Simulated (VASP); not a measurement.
# Gd (Im-3m) in VASP: a series of runs

Runs on Gd. Level: PBE. Tasks: electric field gradients.

All numbers are computed with VASP 6.6.1; they aren't measurements. Logs are shortened: lines on timing, memory, paths and dates and some standing lists are left out, and cuts for length are marked.

## (1) The cell of the first run

Symmetry: Im-3m, No. 229, cubic system. Conventional cell: a = 4.046 Å, b = 4.046 Å, c = 4.046 Å, α = 90.00°, β = 90.00°, γ = 90.00°. Within 4.6 Å of Gd (site symmetry m-3m) lie 14 Gd at 3.50 to 4.05 Å.

This isn't the form of Gd at room conditions, which is hcp.

## (2) Electric field gradients, PBE, collinear spin, ferromagnetic start

The input, INCAR:

```
SYSTEM = Gd
ALGO = Normal
EDIFF = 1E-8
ENCUT = 520
GGA = PE
ISIF = 2
ISMEAR = -1
ISPIN = 2
LASPH = .TRUE.
LCHARG = .FALSE.
LEFG = .TRUE.
LMAXMIX = 6
LORBIT = 11
LREAL = .FALSE.
LWAVE = .FALSE.
MAGMOM = 7
NBANDS = 19
NELM = 150
PREC = Accurate
SIGMA = 0.05
```

The input, KPOINTS:

```
k-points
0
G
  13 13 13
  0 0 0
```

The input, POSCAR:

```
Gd
1.0
   -2.0229695821      2.0229695821      2.0229695821
    2.0229695821     -2.0229695821      2.0229695821
    2.0229695821      2.0229695821     -2.0229695821
Gd
1
Direct
    0.0000000000      0.0000000000      0.0000000000
```

Potentials or basis: VASP PAW PBE potentials, release 64 (Gd).

On the command line:

```bash
$ cat potpaw_PBE.64/Gd/POTCAR > POTCAR
$ mpirun -np 1 vasp_std > vasp.out
```

OUTCAR:

```text
SYSTEM = Gd
   EDIFF = 1E-8
   ENCUT = 520
   GGA = PE
   ISIF = 2
   ISMEAR = -1
   ISPIN = 2
   LASPH = .TRUE.
   LORBIT = 11
   LREAL = .FALSE.
   NELM = 150
   PREC = Accurate

 ion  position               nearest neighbor table
   1  0.000  0.000  0.000-

  LATTYP: Found a body centered cubic cell.
 ALAT       =     4.0459391642

  Lattice vectors:

 A1 = (  -2.0229695821,   2.0229695821,   2.0229695821)
 A2 = (   2.0229695821,  -2.0229695821,   2.0229695821)
 A3 = (   2.0229695821,   2.0229695821,  -2.0229695821)

Analysis of symmetry for initial positions (statically):
=====================================================================
 Subroutine PRICEL returns:
 Original cell was already a primitive cell.

 Routine SETGRP: Setting up the symmetry group for a
 body centered cubic supercell.

 Subroutine GETGRP returns: Found 48 space group operations
 (whereof 48 operations were pure point group operations)
 out of a pool of 48 trial point group operations.

The static configuration has the point symmetry O_h .

Analysis of symmetry for dynamics (positions and initial velocities):
=====================================================================
 Subroutine PRICEL returns:
 Original cell was already a primitive cell.

 Routine SETGRP: Setting up the symmetry group for a
 body centered cubic supercell.

 Subroutine GETGRP returns: Found 48 space group operations
 (whereof 48 operations were pure point group operations)
 out of a pool of 48 trial point group operations.

The dynamic configuration has the point symmetry O_h .

Analysis of structural, dynamic, and magnetic symmetry:
=====================================================================
 Subroutine PRICEL returns:
 Original cell was already a primitive cell.

 Routine SETGRP: Setting up the symmetry group for a
 body centered cubic supercell.

 Subroutine GETGRP returns: Found 48 space group operations
 (whereof 48 operations were pure point group operations)
 out of a pool of 48 trial point group operations.

The overall configuration has the point symmetry O_h .

 Subroutine INISYM returns: Found 48 space group operations
 (whereof 48 operations are pure point group operations),
 and found     1 'primitive' translations

[... 139 lines left out ...]

 E-fermi :   2.9782     XC(G=0):  -9.9702

 val. band max:        2.9742778722   @ k =  -0.3846  -0.4615   0.1538
 cond. band min:       2.9783776231   @ k =  -0.3077   0.3846   0.1538
 fundamental gap:      0.0040997509
 Fermi energy:         2.9782421184

 spin component 1

 k-point     1 :       0.0000    0.0000    0.0000
  band No.  band energies     occupation
      1     -42.3431      1.00000
      2     -19.3629      1.00000
      3     -19.3629      1.00000
      4     -19.3629      1.00000
      5      -2.1097      1.00000
      6      -1.9698      1.00000
[... 517 lines left out ...]
     18      13.1784      0.00000
     19      13.2138      0.00000

 [... further k-points ...]

 spin component 2

 k-point     1 :       0.0000    0.0000    0.0000
  band No.  band energies     occupation
      1     -39.0912      1.00000
      2     -16.9489      1.00000
      3     -16.9489      1.00000
      4     -16.9489      1.00000
      5      -1.2098      1.00000
      6       3.3307      0.00087
[... 517 lines left out ...]
     18      14.1943      0.00000
     19      14.5755      0.00000

 [... further k-points ...]
[... 5 lines left out ...]
  --------------------------------------------------------------------------------------
  -------------------------------------------------------------------------------------
  Total        0.0009883      0.0009883      0.0009883      0.0000000     -0.0000000     -0.0000000
  in kB        0.0478143      0.0478143      0.0478143      0.0000000     -0.0000000     -0.0000000
  external PRESSURE =       0.0478143 kB  Pullay stress =       0.0000000 kB

 VOLUME and BASIS-vectors are now :
 -----------------------------------------------------------------------------
  energy-cutoff  :      520.00
  volume of cell :       33.12
      direct lattice vectors                 reciprocal lattice vectors
    -2.022969582  2.022969582  2.022969582     0.000000000  0.247161403  0.247161403
     2.022969582 -2.022969582  2.022969582     0.247161403  0.000000000  0.247161403
     2.022969582  2.022969582 -2.022969582     0.247161403  0.247161403  0.000000000

 POSITION                                       TOTAL-FORCE (eV/Angst)
 -----------------------------------------------------------------------------------
      0.00000      0.00000      0.00000         0.000000      0.000000      0.000000
 -----------------------------------------------------------------------------------
    total drift:                               -0.000000     -0.000000     -0.000000

  FREE ENERGIE OF THE ION-ELECTRON SYSTEM (eV)
  ---------------------------------------------------
  free  energy   TOTEN  =       -11.6213534403 eV

  energy  without entropy=      -11.6047099958  energy(sigma->0) =      -11.61303172

 Electric field gradients (V/A^2)
---------------------------------------------------------------------
 ion       V_xx      V_yy      V_zz      V_xy      V_xz      V_yz
---------------------------------------------------------------------
   1      -0.000     0.000     0.000     0.001     0.001     0.001
---------------------------------------------------------------------

 Electric field gradients after diagonalization (V/A^2)
 (convention: |V_zz| > |V_xx| > |V_yy|)
----------------------------------------------------------------------
 ion       V_xx      V_yy      V_zz     asymmetry (V_yy - V_xx)/ V_zz
----------------------------------------------------------------------
   1      -0.001    -0.001     0.001       0.000
----------------------------------------------------------------------

           NMR quadrupolar parameters

 Cq : quadrupolar parameter    Cq=e*Q*V_zz/h
 eta: asymmetry parameters     (V_yy - V_xx)/ V_zz
 Q  : nuclear electric quadrupole moment in mb (millibarn)
----------------------------------------------------------------------
 ion       Cq(MHz)       eta       Q (mb)
----------------------------------------------------------------------
   1       0.000       0.000       1.000
----------------------------------------------------------------------

 total charge

# of ion       s       p       d       f       tot
--------------------------------------------------
    1        2.072   5.561   0.589   6.978  15.200

 magnetization (x)

# of ion       s       p       d       f       tot
--------------------------------------------------
    1        0.002  -0.058   0.245   6.823   7.013
```

OSZICAR:

```text
N       E                     dE             d eps       ncg     rms          rms(c)
DAV:   1     0.987618158834E+02    0.98762E+02   -0.64242E+03  8195   0.489E+03
DAV:   2     0.583107190159E+01   -0.92931E+02   -0.81592E+02  8120   0.326E+02
DAV:   3    -0.783069630187E+01   -0.13662E+02   -0.13327E+02  9676   0.101E+02
[... 23 lines left out ...]
DAV:  27    -0.116213538051E+02    0.11187E-05   -0.37411E-06 10687   0.347E-02    0.307E-02
DAV:  28    -0.116213540342E+02   -0.22908E-06   -0.32280E-07 11133   0.938E-03    0.312E-02
DAV:  29    -0.116213535840E+02    0.45023E-06   -0.88829E-07  9343   0.221E-02    0.155E-02
DAV:  30    -0.116213535037E+02    0.80242E-07   -0.66955E-08 10800   0.273E-03    0.574E-03
DAV:  31    -0.116213534315E+02    0.72214E-07   -0.21147E-09  4619   0.885E-04    0.413E-03
DAV:  32    -0.116213534403E+02   -0.88412E-08   -0.26870E-09  4245   0.135E-03
   1 F= -.11621353E+02 E0= -.11613032E+02  d E =-.166434E-01  mag=     7.6497
```

It took 2.8 min on 1 thread of Intel Xeon Platinum 8559C (Emerald Rapids), shared host; peak memory 0.24 GiB.

What came out:

* Free energy: -11.6214 eV
* Pressure: 0.0 GPa
* Net moment: 7.65 μB per cell
* Site moments: Gd +7.01 μB
* Largest electric field gradient by atom: zero within the noise of the run
* Valence electrons inside the program's atomic spheres: Gd 15.20

Levels at points of the mesh, in eV from the Fermi level:
Spin up:
```csv
k point,band 11,band 12,band 13,band 14,band 15,band 16
"(0.00, 0.00, 0.00)",-4.82,-4.79,1.28,1.28,1.28,3.52
```
Spin down:
```csv
k point,band 1,band 2,band 3,band 4,band 5,band 6,band 7,band 8,band 9,band 10
"(0.00, 0.00, 0.00)",-42.07,-19.93,-19.93,-19.93,-4.19,0.35,0.35,0.35,0.65,0.65
```

Caveat: spin-orbit coupling is left out, which moves the levels of the heavy elements; semilocal functionals describe open f shells poorly, which spoils levels, moments and volumes.

## (3) Electric field gradients, PBE, collinear spin, ferromagnetic start

The input, INCAR:

```
PREC = Accurate
ENCUT = 520
EDIFF = 1E-8
ISMEAR = -1
SIGMA = 0.05
LREAL = F
LASPH = T
NELM = 150
ALGO = Normal
ISIF = 2
LWAVE = F
LCHARG = F
ISPIN = 2
MAGMOM = 7
LORBIT = 11
LMAXMIX = 6
GGA = PE
LEFG = T
NBANDS = 19
```

The input, KPOINTS:

```
Automatic mesh
0
Gamma
  13 13 13
```

POSCAR is that of step 2.

Potentials or basis: VASP PAW PBE potentials, release 64 (Gd).

On the command line:

```bash
$ cat potpaw_PBE.64/Gd/POTCAR > POTCAR
$ mpirun -np 1 vasp_std > vasp.out
```

OUTCAR:

```text
PREC = Accurate
   ENCUT = 520
   EDIFF = 1E-8
   ISMEAR = -1
   LREAL = F
   LASPH = T
   NELM = 150
   ISIF = 2
   ISPIN = 2
   LORBIT = 11
   GGA = PE

 ion  position               nearest neighbor table
   1  0.000  0.000  0.000-

  LATTYP: Found a body centered cubic cell.
 ALAT       =     4.0459391642

  Lattice vectors:

 A1 = (  -2.0229695821,   2.0229695821,   2.0229695821)
 A2 = (   2.0229695821,  -2.0229695821,   2.0229695821)
 A3 = (   2.0229695821,   2.0229695821,  -2.0229695821)

Analysis of symmetry for initial positions (statically):
=====================================================================
 Subroutine PRICEL returns:
 Original cell was already a primitive cell.

 Routine SETGRP: Setting up the symmetry group for a
 body centered cubic supercell.

 Subroutine GETGRP returns: Found 48 space group operations
 (whereof 48 operations were pure point group operations)
 out of a pool of 48 trial point group operations.

The static configuration has the point symmetry O_h .

Analysis of symmetry for dynamics (positions and initial velocities):
=====================================================================
 Subroutine PRICEL returns:
 Original cell was already a primitive cell.

 Routine SETGRP: Setting up the symmetry group for a
 body centered cubic supercell.

 Subroutine GETGRP returns: Found 48 space group operations
 (whereof 48 operations were pure point group operations)
 out of a pool of 48 trial point group operations.

The dynamic configuration has the point symmetry O_h .

Analysis of structural, dynamic, and magnetic symmetry:
[... 695 lines left out ...]

 spin component 2

 k-point     1 :       0.0000    0.0000    0.0000
  band No.  band energies     occupation
      1     -39.0912      1.00000
      2     -16.9489      1.00000
      3     -16.9489      1.00000
      4     -16.9489      1.00000
      5      -1.2098      1.00000
      6       3.3307      0.00087
[... 517 lines left out ...]
     18      14.1943      0.00000
     19      14.5755      0.00000

 [... further k-points ...]
[... 5 lines left out ...]
  --------------------------------------------------------------------------------------
  -------------------------------------------------------------------------------------
  Total        0.0009883      0.0009883      0.0009883      0.0000000     -0.0000000     -0.0000000
  in kB        0.0478143      0.0478143      0.0478143      0.0000000     -0.0000000     -0.0000000
  external PRESSURE =       0.0478143 kB  Pullay stress =       0.0000000 kB

 VOLUME and BASIS-vectors are now :
 -----------------------------------------------------------------------------
  energy-cutoff  :      520.00
  volume of cell :       33.12
      direct lattice vectors                 reciprocal lattice vectors
    -2.022969582  2.022969582  2.022969582     0.000000000  0.247161403  0.247161403
     2.022969582 -2.022969582  2.022969582     0.247161403  0.000000000  0.247161403
     2.022969582  2.022969582 -2.022969582     0.247161403  0.247161403  0.000000000

 POSITION                                       TOTAL-FORCE (eV/Angst)
 -----------------------------------------------------------------------------------
      0.00000      0.00000      0.00000         0.000000      0.000000      0.000000
 -----------------------------------------------------------------------------------
    total drift:                               -0.000000     -0.000000     -0.000000

  FREE ENERGIE OF THE ION-ELECTRON SYSTEM (eV)
  ---------------------------------------------------
  free  energy   TOTEN  =       -11.6213534403 eV

  energy  without entropy=      -11.6047099958  energy(sigma->0) =      -11.61303172

 Electric field gradients (V/A^2)
---------------------------------------------------------------------
 ion       V_xx      V_yy      V_zz      V_xy      V_xz      V_yz
---------------------------------------------------------------------
   1      -0.000     0.000     0.000     0.001     0.001     0.001
---------------------------------------------------------------------

 Electric field gradients after diagonalization (V/A^2)
 (convention: |V_zz| > |V_xx| > |V_yy|)
----------------------------------------------------------------------
 ion       V_xx      V_yy      V_zz     asymmetry (V_yy - V_xx)/ V_zz
----------------------------------------------------------------------
   1      -0.001    -0.001     0.001       0.000
----------------------------------------------------------------------

           NMR quadrupolar parameters

 Cq : quadrupolar parameter    Cq=e*Q*V_zz/h
 eta: asymmetry parameters     (V_yy - V_xx)/ V_zz
 Q  : nuclear electric quadrupole moment in mb (millibarn)
----------------------------------------------------------------------
 ion       Cq(MHz)       eta       Q (mb)
----------------------------------------------------------------------
   1       0.000       0.000       1.000
----------------------------------------------------------------------

 total charge

# of ion       s       p       d       f       tot
--------------------------------------------------
    1        2.072   5.561   0.589   6.978  15.200

 magnetization (x)

# of ion       s       p       d       f       tot
--------------------------------------------------
    1        0.002  -0.058   0.245   6.823   7.013
```

stdout:

```text
POSCAR found type information on POSCAR Gd
 POSCAR found :  1 types and       1 ions
 scaLAPACK will be used
 LDA part: xc-table for (Slater+PW92), standard interpolation
 POSCAR, INCAR and KPOINTS ok, starting setup
 FFT: planning ... GRIDC
 FFT: planning ... GRID_SOFT
 FFT: planning ... GRID
 WAVECAR not read
 entering main loop
ion   1
```

Run time: 2.7 min. Hardware: 1 thread of Intel Xeon Platinum 8559C (Emerald Rapids), shared host; peak memory 0.24 GiB.

What came out:

* Free energy: -11.6214 eV
* Pressure: 0.0 GPa
* Net moment: 7.65 μB per cell
* Site moments: Gd +7.01 μB
* Largest electric field gradient by atom: zero within the noise of the run
* Valence electrons inside the program's atomic spheres: Gd 15.20

Caveat: spin-orbit coupling is left out, which moves the levels of the heavy elements; semilocal functionals describe open f shells poorly, which spoils levels, moments and volumes. The state reached can hang on the start; a lower one may exist.

(Part 1 of 2 ends here.)
